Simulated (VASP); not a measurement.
# Mn (Im-3m) in VASP: notebook

The runs below take Mn through single point, with LDA.

All numbers are computed with VASP 6.6.1; they aren't measurements. Logs are shortened: lines on timing, memory, paths and dates and some standing lists are left out, and cuts for length are marked.

**1. The cell of the first run**

It takes space group Im-3m (No. 229, cubic). Conventional cell: a = 2.727 Å, b = 2.727 Å, c = 2.727 Å, α = 90.00°, β = 90.00°, γ = 90.00°. Within 3.1 Å of Mn (site symmetry m-3m) lie 14 Mn at 2.36 to 2.73 Å.

**2. Single point, LDA**

INCAR

```
ALGO = Normal
EDIFF = 1E-6
ENCUT = 520
GGA = CA
ISIF = 2
ISMEAR = -1
LASPH = T
LCHARG = F
LREAL = F
LWAVE = F
NBANDS = 12
NELM = 80
PREC = Accurate
SIGMA = 0.1
```

KPOINTS

```
k-points
0
Gamma
  26 26 26
```

POSCAR

```
Mn
1.0
   -1.3632514138      1.3632514138      1.3632514138
    1.3632514138     -1.3632514138      1.3632514138
    1.3632514138      1.3632514138     -1.3632514138
Mn
1
Direct
    0.0000000000      0.0000000000      0.0000000000
```

Potentials or basis: VASP PAW LDA potentials, release 64 (Mn_pv).

On the command line:

```
$ cat potpaw_LDA.64/Mn_pv/POTCAR > POTCAR
$ mpirun -np 1 vasp_std > vasp.out
```

OUTCAR:

```text
EDIFF = 1E-6
   ENCUT = 520
   GGA = CA
   ISIF = 2
   ISMEAR = -1
   LASPH = T
   LREAL = F
   NELM = 80
   PREC = Accurate

 ion  position               nearest neighbor table
   1  0.000  0.000  0.000-

  LATTYP: Found a body centered cubic cell.
 ALAT       =     2.7265028276

  Lattice vectors:

 A1 = (  -1.3632514138,   1.3632514138,   1.3632514138)
 A2 = (   1.3632514138,  -1.3632514138,   1.3632514138)
 A3 = (   1.3632514138,   1.3632514138,  -1.3632514138)

Analysis of symmetry for initial positions (statically):
=====================================================================
 Subroutine PRICEL returns:
 Original cell was already a primitive cell.

 Routine SETGRP: Setting up the symmetry group for a
 body centered cubic supercell.

 Subroutine GETGRP returns: Found 48 space group operations
 (whereof 48 operations were pure point group operations)
 out of a pool of 48 trial point group operations.

The static configuration has the point symmetry O_h .

Analysis of symmetry for dynamics (positions and initial velocities):
=====================================================================
 Subroutine PRICEL returns:
 Original cell was already a primitive cell.

 Routine SETGRP: Setting up the symmetry group for a
 body centered cubic supercell.

 Subroutine GETGRP returns: Found 48 space group operations
 (whereof 48 operations were pure point group operations)
 out of a pool of 48 trial point group operations.

The dynamic configuration has the point symmetry O_h .

 Subroutine INISYM returns: Found 48 space group operations
 (whereof 48 operations are pure point group operations),
 and found     1 'primitive' translations

----------------------------------------------------------------------------------------

                                     Primitive cell

  volume of cell :      10.1342

  direct lattice vectors                    reciprocal lattice vectors
    -1.363251414  1.363251414  1.363251414     0.000000000  0.366770205  0.366770205
     1.363251414 -1.363251414  1.363251414     0.366770205  0.000000000  0.366770205
     1.363251414  1.363251414 -1.363251414     0.366770205  0.366770205  0.000000000

  length of vectors
     2.361220712  2.361220712  2.361220712     0.518691398  0.518691398  0.518691398

  position of ions in fractional coordinates (direct lattice)
     0.000000000  0.000000000  0.000000000

  ion indices of the primitive-cell ions
   primitive index   ion index
                 1           1

----------------------------------------------------------------------------------------

 KPOINTS: k-points

Automatic generation of k-mesh.
 Grid dimensions read from file:
 generate k-points for:   26   26   26

 Generating k-lattice:

  Cartesian coordinates                     Fractional coordinates (reciprocal lattice)
     0.000000000  0.014106546  0.014106546     0.038461538  0.000000000  0.000000000
     0.014106546  0.000000000  0.014106546     0.000000000  0.038461538  0.000000000
     0.014106546  0.014106546  0.000000000     0.000000000  0.000000000  0.038461538

  Length of vectors
     0.019949669  0.019949669  0.019949669

  Shift w.r.t. Gamma in fractional coordinates (k-lattice)
     0.000000000  0.000000000  0.000000000

 Subroutine IBZKPT returns following result:
 ===========================================

 Found    511 irreducible k-points:

 Following reciprocal coordinates:
            Coordinates               Weight
  0.000000  0.000000  0.000000      1.000000
  0.038462  0.000000  0.000000     12.000000
  0.076923  0.000000  0.000000     12.000000
  0.115385  0.000000  0.000000     12.000000
  0.153846  0.000000  0.000000     12.000000
  0.192308  0.000000  0.000000     12.000000
[... 16 lines left out ...]
  0.346154  0.038462  0.000000     48.000000
  0.384615  0.038462  0.000000     48.000000
 [... further k-points ...]
   k-points           NKPTS =    511   k-points in BZ     NKDIM =    511   number of bands    NBANDS=     12
   number of dos      NEDOS =    301   number of ions     NIONS =      1
   total plane-waves  NPLWV =   5832
   dimension x,y,z NGX =    18 NGY =   18 NGZ =   18
   dimension x,y,z NGXF=    36 NGYF=   36 NGZF=   36
   ions per type =               1
   NGX,Y,Z   is equivalent  to a cutoff of  12.67, 12.67, 12.67 a.u.
   NGXF,Y,Z  is equivalent  to a cutoff of  25.35, 25.35, 25.35 a.u.
 SYSTEM =  unknown system
   PREC   = accura    normal or accurate (medium, high low for compatibility)
   ISTART =      0    job   : 0-new  1-cont  2-samecut
   ICHARG =      2    charge: 1-file 2-atom 10-const
   ISPIN  =      1    spin polarized calculation?
   LNONCOLLINEAR =      F non collinear calculations
   LSORBIT =      F    spin-orbit coupling
   LASPH  =      T    aspherical Exc in radial PAW
   ENCUT  =  520.0 eV  38.22 Ry    6.18 a.u.   4.39  4.39  4.39*2*pi/ulx,y,z
   NELM   =     80;   NELMIN=  2; NELMDL= -5     # of ELM steps
   EDIFF  = 0.1E-05   stopping-criterion for ELM
   LREAL  =      F    real-space projection
   EDIFFG = 0.1E-04   stopping-criterion for IOM
   NSW    =      0    number of steps for IOM
   IBRION =     -1    ionic relax: 0-MD 1-quasi-New 2-CG
   NFREE  =      0    steps in history (QN), initial steepest desc. (CG)
   ISIF   =      2    stress and relaxation
   ISYM   =      2    0-nonsym 1-usesym 2-fastsym
   POTIM  = 0.5000    time-step for ionic-motion
   TEBEG  =    0.0;   TEEND  =   0.0 temperature during run
   PSTRESS=    0.0 pullay stress
   NELECT =      13.0000    total number of electrons
   NUPDOWN=      -1.0000    fix difference up-down
   EMIN   =  10.00;   EMAX   =-10.00  energy-range for DOS
   EFERMI =   0.00;   METHOD = LEGACY
   ISMEAR =    -1;   SIGMA  =   0.10  broadening in eV -4-tet -1-fermi 0-gaus
   EFERMI_NEDOS =   21; number of points for ismear=-14 and -15
   IALGO  =     38    algorithm
   IMIX   =      4    mixing-type and parameters
     AMIX     =   0.40;   BMIX     =  1.00
     AMIX_MAG =   1.60;   BMIX_MAG =  1.00
  volume/ion in A,a.u.               =      10.13        68.39
  Fermi-wavevector in a.u.,A,eV,Ry     =   1.778798  3.361441 43.050503  3.164123
  Thomas-Fermi vector in A             =   2.843919
   LORBIT       =      0    0 simple, 1 ext, 2 COOP (PROOUT), +10 PAW based schemes
   GGA     = CA    functional components
   LHFCALC =     F    Hartree Fock is set to
   AEXX    =    0.0000 exact exchange contribution
   IVDW    =     0    specifies the selected vdW correction
   LEPSILON=     F    determine dielectric tensor
   LRPA    =     F    only Hartree local field effects (RPA)
 non-spin polarized calculation
  energy-cutoff  :      520.00
  volume of cell :       10.13
 maximum number of plane-waves:       281
 NGX is ok and might be reduce to    18
   NGX =  9   NGY =  9   NGZ =  9

 number of electron      12.9999988 magnetization

 Free energy of the ion-electron system (eV)
  ---------------------------------------------------
  ext. energy  EPLUGINS =         0.00000000
  ---------------------------------------------------
  free energy    TOTEN  =       -10.05032092 eV

  energy without entropy =       -9.98326353  energy(sigma->0) =      -10.01679222

 E-fermi :  11.5239     XC(G=0): -14.7369

 val. band max:       11.5234970819   @ k =  -0.3462   0.3462   0.0769
 cond. band min:      11.5249557337   @ k =  -0.2308   0.2692   0.0769
 fundamental gap:      0.0014586518
 Fermi energy:        11.5238590983

 k-point     1 :       0.0000    0.0000    0.0000
  band No.  band energies     occupation
      1     -36.0181      2.00000
      2     -36.0181      2.00000
      3     -36.0181      2.00000
      4       2.6698      2.00000
      5       9.8090      2.00000
      6       9.8090      2.00000
      7       9.8090      2.00000
      8      11.8564      0.06942
      9      11.8564      0.06942
     10      35.7783      0.00000
     11      35.7783      0.00000
     12      35.7783      0.00000

 k-point     2 :       0.0385    0.0000    0.0000
  band No.  band energies     occupation
      1     -36.0325      2.00000
      2     -36.0225      2.00000
      3     -36.0182      2.00000
      4       2.7399      2.00000
      5       9.7831      2.00000
      6       9.8058      2.00000
      7       9.8551      2.00000
      8      11.8272      0.09192
      9      11.8582      0.06820
     10      35.5829      0.00000
     11      35.7551      0.00000
     12      35.8200      0.00000

 k-point     3 :       0.0769    0.0000    0.0000
  band No.  band energies     occupation
      1     -36.0748      2.00000
      2     -36.0356      2.00000
      3     -36.0184      2.00000
      4       2.9477      2.00000
      5       9.7076      2.00000
      6       9.7927      2.00000
      7       9.9921      2.00000
      8      11.7487      0.19090
      9      11.8641      0.06445
     10      35.0205      0.00000
     11      35.6569      0.00000
     12      35.9408      0.00000

 k-point     4 :       0.1154    0.0000    0.0000
  band No.  band energies     occupation
      1     -36.1422      2.00000
      2     -36.0564      2.00000
      3     -36.0188      2.00000
      4       3.2845      2.00000
      5       9.5883      2.00000
      6       9.7601      2.00000
      7      10.2153      2.00000
      8      11.6472      0.45118
      9      11.8749      0.05802
     10      34.1381      0.00000
     11      35.4111      0.00000
     12      36.1275      0.00000

 k-point     5 :       0.1538    0.0000    0.0000
  band No.  band energies     occupation
      1     -36.2303      2.00000
      2     -36.0838      2.00000
      3     -36.0193      2.00000
      4       3.7341      2.00000
      5       9.4342      2.00000
      6       9.6988      2.00000
      7      10.5172      1.99992
      8      11.5579      0.83154
      9      11.8921      0.04909
     10      32.9848      0.00000
     11      34.9552      0.00000
     12      36.3605      0.00000

 k-point     6 :       0.1923    0.0000    0.0000
  band No.  band energies     occupation
      1     -36.3337      2.00000
      2     -36.1162      2.00000
      3     -36.0200      2.00000
      4       4.2697      2.00000
      5       9.2564      2.00000
      6       9.6150      2.00000
      7      10.8867      1.99659
      8      11.5109      1.06446
      9      11.9167      0.03860
     10      31.6157      0.00000
     11      34.3009      0.00000
     12      36.6177      0.00000

 k-point     7 :       0.2308    0.0000    0.0000
  band No.  band energies     occupation
      1     -36.4459      2.00000
      2     -36.1515      2.00000
      3     -36.0207      2.00000
      4       4.8478      2.00000
      5       9.0664      2.00000
      6       9.5464      2.00000
      7      11.3092      1.79065
      8      11.5177      1.03062
      9      11.9491      0.02807
     10      30.0974      0.00000
     11      33.5279      0.00000
     12      36.8778      0.00000

 k-point     8 :       0.2692    0.0000    0.0000
  band No.  band energies     occupation
      1     -36.5603      2.00000
      2     -36.1877      2.00000
      3     -36.0214      2.00000
      4       5.4004      2.00000
      5       8.8760      2.00000
      6       9.5677      2.00000
      7      11.5705      0.77082
      8      11.7658      0.16341
      9      11.9886      0.01899
     10      28.4992      0.00000
     11      32.7252      0.00000
     12      37.1230      0.00000
[... 166 lines left out ...]
 k-point    20 :       0.2308    0.0385    0.0000
  band No.  band energies     occupation
      1     -36.5072      2.00000
      2     -36.1695      2.00000
      3     -36.0264      2.00000
      4       5.1774      2.00000
      5       8.9725      2.00000
      6       9.4902      2.00000
      7      11.5011      1.11306
      8      11.6022      0.62716
      9      11.9970      0.01748
     10      29.3208      0.00000
     11      32.9396      0.00000
     12      36.9740      0.00000

 k-point    21 :       0.2692    0.0385    0.0000
  band No.  band energies     occupation
      1     -36.6181      2.00000
      2     -36.2063      2.00000
      3     -36.0272      2.00000
      4       5.6842      2.00000
      5       8.7869      2.00000
      6       9.5791      2.00000
      7      11.5782      0.73501
      8      12.0340      0.01210
      9      12.0785      0.00777
     10      27.7107      0.00000
     11      32.1743      0.00000
     12      36.8438      0.00000

 k-point    22 :       0.3077    0.0385   -0.0000
  band No.  band energies     occupation
      1     -36.7215      2.00000
      2     -36.2408      2.00000
      3     -36.0280      2.00000
      4       6.0391      2.00000
      5       8.6169      2.00000
      6       9.8783      2.00000
      7      11.6741      0.36405
      8      12.0914      0.00684
      9      12.5462      0.00007
     10      26.1163      0.00000
     11      31.4715      0.00000
     12      36.1232      0.00000

 k-point    23 :       0.3462    0.0385    0.0000
  band No.  band energies     occupation
      1     -36.8117      2.00000
      2     -36.2711      2.00000
      3     -36.0286      2.00000
      4       6.2166      2.00000
      5       8.4709      2.00000
      6      10.3854      1.99998
      7      11.7758      0.14898
      8      12.1508      0.00378
      9      12.9959      0.00000
     10      24.6058      0.00000
     11      30.8692      0.00000
     12      35.2838      0.00000

 k-point    24 :       0.3846    0.0385    0.0000
  band No.  band energies     occupation
      1     -36.8839      2.00000
      2     -36.2955      2.00000
      3     -36.0292      2.00000
      4       6.2686      2.00000
      5       8.3555      2.00000
      6      10.9801      1.99134
      7      11.8622      0.06566
      8      12.2370      0.00160
      9      13.3924      0.00000
     10      23.2636      0.00000
     11      30.3949      0.00000
     12      34.5749      0.00000

 [... further k-points ...]
[... 5 lines left out ...]
  --------------------------------------------------------------------------------------
  -------------------------------------------------------------------------------------
  Total        0.0149052      0.0149052      0.0149052      0.0000000      0.0000000      0.0000000
  in kB        2.3564690      2.3564690      2.3564690      0.0000000      0.0000000      0.0000000
  external PRESSURE =       2.3564690 kB  Pullay stress =       0.0000000 kB

 VOLUME and BASIS-vectors are now :
 -----------------------------------------------------------------------------
  energy-cutoff  :      520.00
  volume of cell :       10.13
      direct lattice vectors                 reciprocal lattice vectors
    -1.363251414  1.363251414  1.363251414     0.000000000  0.366770205  0.366770205
     1.363251414 -1.363251414  1.363251414     0.366770205  0.000000000  0.366770205
     1.363251414  1.363251414 -1.363251414     0.366770205  0.366770205  0.000000000

 POSITION                                       TOTAL-FORCE (eV/Angst)
 -----------------------------------------------------------------------------------
      0.00000      0.00000      0.00000         0.000000     -0.000000     -0.000000
 -----------------------------------------------------------------------------------
    total drift:                                0.000000     -0.000000      0.000000

  FREE ENERGIE OF THE ION-ELECTRON SYSTEM (eV)
  ---------------------------------------------------
  free  energy   TOTEN  =       -10.0503209176 eV

  energy  without entropy=       -9.9832635290  energy(sigma->0) =      -10.01679222
```

Run time: 72 s. Hardware: 1 thread of AMD EPYC 7R13, shared host; peak memory 0.13 GiB.

Results:

```yaml
Free_energy: -10.0503 eV
Pressure: 0.2 GPa
```

Caveat: the run has no spin polarisation. Spin polarisation is off, so any magnetic state and its effect on volume and gap are missing.

**3. Single point, LDA, non-collinear spin, zero start, spin-orbit coupling**

INCAR

```
SYSTEM = Mn
ALGO = Normal
EDIFF = 1E-7
ENCUT = 520
GGA = CA
GGA_COMPAT = .FALSE.
ISIF = 2
ISMEAR = -1
LASPH = .TRUE.
LCHARG = .FALSE.
LMAXMIX = 4
LNONCOLLINEAR = .TRUE.
LORBIT = 11
LORBMOM = .TRUE.
LREAL = .FALSE.
LSORBIT = .TRUE.
LWAVE = .FALSE.
MAGMOM = 0 0 0
NBANDS = 24
NELM = 150
PREC = Accurate
SIGMA = 0.1
```

KPOINTS

```
k-points
0
G
  16 16 16
  0 0 0
```

POSCAR is that of step 2.

Potentials or basis: VASP PAW LDA potentials, release 64 (Mn_pv).

On the command line:

```
$ cat potpaw_LDA.64/Mn_pv/POTCAR > POTCAR
$ mpirun -np 1 vasp_ncl > vasp.out
```

OUTCAR:

```text
SYSTEM = Mn
   EDIFF = 1E-7
   ENCUT = 520
   GGA = CA
   ISIF = 2
   ISMEAR = -1
   LASPH = .TRUE.
   LNONCOLLINEAR = .TRUE.
   LORBIT = 11
   LREAL = .FALSE.
   LSORBIT = .TRUE.
   NELM = 150
   PREC = Accurate

 ion  position               nearest neighbor table
   1  0.000  0.000  0.000-

  LATTYP: Found a body centered cubic cell.
 ALAT       =     2.7265028276

  Lattice vectors:

 A1 = (  -1.3632514138,   1.3632514138,   1.3632514138)
 A2 = (   1.3632514138,  -1.3632514138,   1.3632514138)
 A3 = (   1.3632514138,   1.3632514138,  -1.3632514138)

Analysis of symmetry for initial positions (statically):
=====================================================================
 Subroutine PRICEL returns:
[... 894 lines left out ...]
  1         0.000   0.000   0.000
 ----------------------------------------
            0.000   0.000   0.000

 Spin-Orbit-Coupling matrix elements

 Ion:    1  E_soc:     -0.0298141
 l=   1
     0.0000000    -0.0037316    -0.0037316
    -0.0037316     0.0000000    -0.0037316
    -0.0037316    -0.0037316     0.0000000
 l=   2
     0.0000000    -0.0002195     0.0000000    -0.0002195    -0.0010179
    -0.0002195     0.0000000    -0.0007634    -0.0002195    -0.0002545
     0.0000000    -0.0007634     0.0000000    -0.0007634     0.0000000
    -0.0002195    -0.0002195    -0.0007634     0.0000000    -0.0002545
    -0.0010179    -0.0002545     0.0000000    -0.0002545     0.0000000
 l=   3
     0.0000000     0.0000000     0.0000000     0.0000000     0.0000000     0.0000000     0.0000000
     0.0000000     0.0000000     0.0000000     0.0000000     0.0000000     0.0000000     0.0000000
     0.0000000     0.0000000     0.0000000     0.0000000     0.0000000     0.0000000     0.0000000
     0.0000000     0.0000000     0.0000000     0.0000000     0.0000000     0.0000000     0.0000000
     0.0000000     0.0000000     0.0000000     0.0000000     0.0000000     0.0000000     0.0000000
     0.0000000     0.0000000     0.0000000     0.0000000     0.0000000     0.0000000     0.0000000
     0.0000000     0.0000000     0.0000000     0.0000000     0.0000000     0.0000000     0.0000000

 total charge

# of ion       s       p       d       tot
------------------------------------------
    1        0.441   6.447   5.222  12.110

 magnetization (x)

# of ion       s       p       d       tot
------------------------------------------
    1       -0.000   0.000   0.000  -0.000

 magnetization (y)

# of ion       s       p       d       tot
------------------------------------------
    1        0.000  -0.000   0.000   0.000

 magnetization (z)

# of ion       s       p       d       tot
------------------------------------------
    1        0.000   0.000   0.000   0.000
```

stdout:

```text
POSCAR found type information on POSCAR Mn
 POSCAR found :  1 types and       1 ions
 scaLAPACK will be used
 LDA part: xc-table for (Slater(with rela. corr.)+CA(PZ))
 , standard interpolation
 POSCAR, INCAR and KPOINTS ok, starting setup
 FFT: planning ... GRIDC
 FFT: planning ... GRID_SOFT
 FFT: planning ... GRID
 WAVECAR not read
 entering main loop
```

Wall time 1.7 min (1 thread of AMD EPYC 7R13, shared host); peak memory 0.14 GiB.

What came out:

| Property | Result |
| --- | --- |
| Free energy | -10.0648 eV |
| Pressure | 0.2 GPa |
| Net moment | 0.00 μB per cell |
| Valence electrons inside the program's atomic spheres | Mn 12.11 |

Moments on the atoms (μB; x, y, z):
```
Mn  0.00 0.00 0.00
```
